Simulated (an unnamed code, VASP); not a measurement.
# K in VASP and in the unnamed code

```xyz
1
Lattice="4.0734 0.0000 0.0000 0.0000 4.3104 0.0000 0.0000 0.0000 4.0734" Properties=species:S:1:pos:R:3 pbc="T T T"
K     0.0000    0.0000    0.0000
```

Change from the starting cell: normal strain along x -0.0550, normal strain along z -0.0550.

Alike in both runs: task single point; functional r2SCAN; k mesh 10 × 10 × 10; occupations gaussian, width 0.15 eV; no spin polarisation.

```csv
,VASP,unnamed code
version,VASP 6.6.1,unnamed code
potentials or method,"VASP PAW PBE potentials, release 64 (K_sv)","scalar-relativistic, plane waves, PAW"
plane-wave cutoff (eV),520,500
valence electrons in the cell,9,9
```

|  | VASP | unnamed code | unnamed code less VASP |
| --- | --- | --- | --- |
| gap on the k mesh at the Fermi level (eV) | none | none | - |
| pressure (GPa) | 0.4 | 0.4 | +0.02 |
| traceless stress, the component that is largest in VASP (GPa) | -0.46 | -0.46 | +0.002 |

VASP's potentials were made for PBE, not for r2SCAN. A gap of «none» marks a metal or a gap that the smearing closes.

How long it took:

- unnamed code: 2.5 s of wall time on 1 thread of an AMD EPYC 9R45 (Zen 5), started by `dft run input.yaml --threads 1 --pin off --max-ram 2048MiB --backend cpu --events-out ev --progress --plain --runs-dir out`.

Each run was timed once on a shared host, so it is rough. A run may also have computed things that aren't shown. The unnamed code was a development build.
